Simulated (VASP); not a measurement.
# Si6O in VASP: further runs, part 2 of 2

VASP 6.6.1. The steps go on from the part before.

## 3. Relaxation of the atoms, PBEsol, collinear spin, ferromagnetic start

INCAR reads:

```
SYSTEM = Si6O
PREC = Accurate
ENCUT = 520
EDIFF = 1E-7
ISMEAR = 0
SIGMA = 0.05
LREAL = .FALSE.
LASPH = .TRUE.
NELM = 150
ALGO = Normal
ISIF = 2
LWAVE = .FALSE.
LCHARG = .FALSE.
ISPIN = 2
MAGMOM = 0 0 0 0 0 0 2
LORBIT = 11
LDIPOL = .TRUE.
IDIPOL = 3
DIPOL = 0.5 0.5 0.475
GGA = PS
IBRION = 2
NSW = 90
EDIFFG = -0.03
KPAR = 4
```

KPOINTS reads:

```
Automatic mesh
0
G
  9 9 1
  0 0 0
```

POSCAR reads:

```
Si6O
1.0
    3.8417168278      0.0000000000      0.0000000000
   -1.9208584139      3.3270243670      0.0000000000
    0.0000000000      0.0000000000     26.0576844733
Si O
6 1
Selective dynamics
Direct
    0.3333333333      0.6666666667      0.3261993601  F F F
    0.0000000000      0.0000000000      0.3562936366  F F F
    0.0000000000      0.0000000000      0.4465764664  F F F
    0.6666666667      0.3333333333      0.4759187077  T T T
    0.6666666667      0.3333333333      0.5684832977  T T T
    0.3333333333      0.6666666667      0.5943515468  T T T
    0.0000000000      0.0000000000      0.5567426794  T T T
```

Potentials or basis: VASP PAW PBE potentials, release 64 (Si, O).

Run with:

```console
> cat potpaw_PBE.64/Si/POTCAR potpaw_PBE.64/O/POTCAR > POTCAR
> mpirun -np 4 vasp_std > vasp.out
```

OUTCAR:

```text
SYSTEM = Si6O
   PREC = Accurate
   ENCUT = 520
   EDIFF = 1E-7
   ISMEAR = 0
   LREAL = .FALSE.
   LASPH = .TRUE.
   NELM = 150
   ISIF = 2
   ISPIN = 2
   LORBIT = 11
   GGA = PS
   IBRION = 2
   NSW = 90
   EDIFFG = -0.03

 ion  position               nearest neighbor table
   1  0.333  0.667  0.326-   2 2.35   2 2.35   2 2.35
   2  0.000  0.000  0.356-   1 2.35   1 2.35   1 2.35   3 2.35
   3  0.000  0.000  0.447-   4 2.35   4 2.35   4 2.35   2 2.35
   4  0.667  0.333  0.476-   3 2.35   3 2.35   3 2.35   5 2.41
   5  0.667  0.333  0.568-   7 2.24   7 2.24   7 2.24   6 2.32   6 2.32   6 2.32   4 2.41
   6  0.333  0.667  0.594-   5 2.32   5 2.32   5 2.32   7 2.42   7 2.42   7 2.42
   7  0.000  0.000  0.557-   5 2.24   5 2.24   5 2.24   6 2.42   6 2.42   6 2.42

  LATTYP: Found a hexagonal cell.
 ALAT       =     3.8417168278
 C/A-ratio  =     6.7828227955

  Lattice vectors:

 A1 = (   3.8417168278,   0.0000000000,   0.0000000000)
 A2 = (  -1.9208584139,   3.3270243670,   0.0000000000)
 A3 = (   0.0000000000,   0.0000000000,  26.0576844733)

Analysis of symmetry for initial positions (statically):
=====================================================================
 Subroutine PRICEL returns:
 Original cell was already a primitive cell.

 Routine SETGRP: Setting up the symmetry group for a
 hexagonal supercell.

 Subroutine GETGRP returns: Found  6 space group operations
 (whereof  6 operations were pure point group operations)
 out of a pool of 24 trial point group operations.

The static configuration has the point symmetry C_3v.

Analysis of symmetry for dynamics (positions and initial velocities):
=====================================================================
 Subroutine PRICEL returns:
 Original cell was already a primitive cell.

 Routine SETGRP: Setting up the symmetry group for a
 hexagonal supercell.

 Subroutine GETGRP returns: Found  6 space group operations
 (whereof  6 operations were pure point group operations)
 out of a pool of 24 trial point group operations.

The dynamic configuration has the point symmetry C_3v.

Analysis of constrained symmetry for selective dynamics:
=====================================================================
 Subroutine PRICEL returns:
 Original cell was already a primitive cell.

 Routine SETGRP: Setting up the symmetry group for a
 hexagonal supercell.

 Subroutine GETGRP returns: Found  6 space group operations
 (whereof  6 operations were pure point group operations)
 out of a pool of 24 trial point group operations.

The constrained configuration has the point symmetry C_3v.

Analysis of structural, dynamic, and magnetic symmetry:
=====================================================================
 Subroutine PRICEL returns:
 Original cell was already a primitive cell.

 Routine SETGRP: Setting up the symmetry group for a
 hexagonal supercell.

 Subroutine GETGRP returns: Found  6 space group operations
 (whereof  6 operations were pure point group operations)
 out of a pool of 24 trial point group operations.
[... 143 lines left out ...]
  ---------------------------------------------------
  ext. energy  EPLUGINS =         0.00000000
  ---------------------------------------------------
  free energy    TOTEN  =       -37.13482987 eV

  energy without entropy =      -37.13330299  energy(sigma->0) =      -37.13406643

------------------------ aborting loop because EDIFF is reached ----------------------------------------

  FORCE on cell =-STRESS in cart. coord.  units (eV):
  Direction    XX          YY          ZZ          XY          YZ          ZX
  --------------------------------------------------------------------------------------
  -------------------------------------------------------------------------------------
  Total        1.5717149      1.5717149      0.3889781      0.0000000      0.0000000      0.0000000
  in kB        7.5607903      7.5607903      1.8711930      0.0000000      0.0000000      0.0000000
  external PRESSURE =       5.6642579 kB  Pullay stress =       0.0000000 kB
[... 104 lines left out ...]
  FREE ENERGIE OF THE ION-ELECTRON SYSTEM (eV)
  ---------------------------------------------------
  free  energy   TOTEN  =       -37.2615941234 eV

  energy  without entropy=      -37.2581101441  energy(sigma->0) =      -37.25985213

[... ionic steps 4 to 18 ...]

--------------------------------------- Ionic step       19  -------------------------------------------

 number of electron      30.0000001 magnetization       0.7278262

------------------------ aborting loop because EDIFF is reached ----------------------------------------
[... 30 lines left out ...]
  FREE ENERGIE OF THE ION-ELECTRON SYSTEM (eV)
  ---------------------------------------------------
  free  energy   TOTEN  =       -37.3851111620 eV

  energy  without entropy=      -37.3794946210  energy(sigma->0) =      -37.38230289

 dipolmoment           0.000000      0.000000     -0.002171 electrons x Angstroem

--------------------------------------- Ionic step       20  -------------------------------------------

 number of electron      30.0000000 magnetization       0.8001918

------------------------ aborting loop because EDIFF is reached ----------------------------------------
[... 36 lines left out ...]
--------------------------------------- Ionic step       21  -------------------------------------------

 number of electron      30.0000001 magnetization       0.7610065

 dipolmoment           0.000000      0.000000      0.019514 electrons x Angstroem

 Free energy of the ion-electron system (eV)
  ---------------------------------------------------
  ext. energy  EPLUGINS =         0.00000000
  ---------------------------------------------------
  free energy    TOTEN  =       -37.38531833 eV

  energy without entropy =      -37.37985438  energy(sigma->0) =      -37.38258635

 E-fermi :  -0.7344     XC(G=0):  -4.2394

 val. band max:       -0.7354496746   @ k =   0.3333   0.2222   0.0000
 cond. band min:      -0.6808186049   @ k =   0.1111   0.0000   0.0000
 fundamental gap:      0.0546310696
 Fermi energy:        -0.7343518513

 spin component 1

 k-point     1 :       0.0000    0.0000    0.0000
  band No.  band energies     occupation
      1     -19.5902      1.00000
      2     -12.3447      1.00000
      3     -11.1496      1.00000
      4      -9.2853      1.00000
      5      -7.3995      1.00000
      6      -5.6995      1.00000
[... 252 lines left out ...]
      6      -8.1703      1.00000
[... 12 lines left out ...]
     19       2.3805      0.00000
     20       2.6053      0.00000
 Fermi energy:        -0.7343518513

 spin component 2

 k-point     1 :       0.0000    0.0000    0.0000
  band No.  band energies     occupation
      1     -19.5825      1.00000
      2     -12.2229      1.00000
      3     -10.9986      1.00000
      4      -9.3001      1.00000
      5      -7.3016      1.00000
      6      -5.6925      1.00000
[... 265 lines left out ...]
     19       2.5927      0.00000
     20       2.7749      0.00000

------------------------ aborting loop because EDIFF is reached ----------------------------------------

 vacuum level on the upper side and lower side of the slab       (xc-potential included)         0.146        -0.151

  FORCE on cell =-STRESS in cart. coord.  units (eV):
  Direction    XX          YY          ZZ          XY          YZ          ZX
  --------------------------------------------------------------------------------------
  -------------------------------------------------------------------------------------
  Total       -2.8897282     -2.8897282      0.3174771     -0.0000000      0.0000000      0.0000000
  in kB      -13.9011405    -13.9011405      1.5272351     -0.0000000      0.0000000      0.0000000
  external PRESSURE =      -8.7583486 kB  Pullay stress =       0.0000000 kB
[... 22 lines left out ...]
  FREE ENERGIE OF THE ION-ELECTRON SYSTEM (eV)
  ---------------------------------------------------
  free  energy   TOTEN  =       -37.3853183295 eV

  energy  without entropy=      -37.3798543792  energy(sigma->0) =      -37.38258635

 reached required accuracy - stopping structural energy minimisation

 vacuum level on the upper side and lower side of the slab         4.213         3.953

 total charge

# of ion       s       p       d       tot
------------------------------------------
    1        0.793   0.851   0.000   1.645
    2        0.758   0.920   0.000   1.678
    3        0.763   0.922   0.000   1.685
    4        0.760   0.941   0.000   1.701
    5        0.805   0.718   0.000   1.523
    6        0.927   0.592   0.000   1.519
    7        1.615   3.221   0.000   4.836
--------------------------------------------------
tot          6.422   8.164   0.000  14.586

 magnetization (x)

# of ion       s       p       d       tot
------------------------------------------
    1        0.034   0.169   0.000   0.203
    2        0.000   0.014   0.000   0.014
    3        0.007   0.029   0.000   0.036
    4        0.004   0.011   0.000   0.015
    5        0.002  -0.005   0.000  -0.002
    6       -0.000  -0.010   0.000  -0.010
    7       -0.001   0.007   0.000   0.006
--------------------------------------------------
tot          0.046   0.215   0.000   0.261
```

Run time: 22 min. Hardware: 4 MPI ranks of Intel Xeon 6975P-C (Granite Rapids), shared host; peak memory 0.67 GiB.

Results:

```
Free energy                                           : -37.3853 eV
Energy gained by relaxing                             : 35.8 meV/atom
Ionic steps                                           : 21
Net moment                                            : 0.76 μB per cell
Site moments                                          : Si +0.20, +0.01, +0.04, -0.00, -0.01 (each value once); O +0.01 μB
Valence electrons inside the program's atomic spheres : Si 1.65, 1.68, 1.69, 1.70, 1.52 (each value once); O 4.84
```

Step by step:
| step | energy change (eV) | largest force on free atoms (eV/Å) | pressure (GPa) |
| --- | --- | --- | --- |
| 1 | 0.0000 | 0.6762 | 0.57 |
| 2 | -0.0423 | 0.5798 | 0.56 |
| 3 | -0.1268 | 0.4698 | 0.58 |
| 4 | 0.0631 | 2.2271 | 0.77 |
| 5 | -0.1351 | 0.5692 | 0.60 |
| 6 | -0.1675 | 0.5096 | 0.44 |
| 7 | -0.1713 | 0.4936 | 0.36 |
| 8 | -0.1934 | 0.2845 | 0.16 |
| 9 | -0.2052 | 0.2795 | -0.07 |
| 10 | -0.2070 | 0.2756 | -0.17 |
| 11 | -0.2086 | 0.2849 | -0.35 |
| 12 | -0.2220 | 0.2074 | -0.45 |
| 13 | -0.2385 | 0.2994 | -0.73 |
| 14 | -0.2468 | 0.1944 | -0.76 |
| 15 | -0.2469 | 0.2079 | -0.77 |
| 16 | -0.2492 | 0.0551 | -0.79 |
| 17 | -0.2494 | 0.0447 | -0.79 |
| 18 | -0.2496 | 0.0381 | -0.81 |
| 19 | -0.2503 | 0.0371 | -0.85 |
| 20 | -0.2494 | 0.1104 | -0.96 |
| 21 | -0.2505 | 0.0245 | -0.88 |

Final structure:
```cif
data_structure
_symmetry_space_group_name_H-M 'P 1'
_symmetry_Int_Tables_number 1
_cell_length_a 3.8417
_cell_length_b 3.8417
_cell_length_c 26.0577
_cell_angle_alpha 90.000
_cell_angle_beta 90.000
_cell_angle_gamma 120.000
_cell_volume 333.06
loop_
_atom_site_label
_atom_site_type_symbol
_atom_site_fract_x
_atom_site_fract_y
_atom_site_fract_z
_atom_site_occupancy
Si1 Si 0.33333 0.66667 0.32620 1
Si2 Si 0.00000 0.00000 0.35629 1
Si3 Si 0.00000 0.00000 0.44658 1
Si4 Si 0.66667 0.33333 0.47516 1
Si5 Si 0.66667 0.33333 0.56608 1
Si6 Si 0.33333 0.66667 0.61202 1
O1 O 0.00000 0.00000 0.57094 1
```

Caveat: a moment this small can come from the mesh or the smearing; the PAW data sets were made with another functional, which shifts forces and pressure a little.
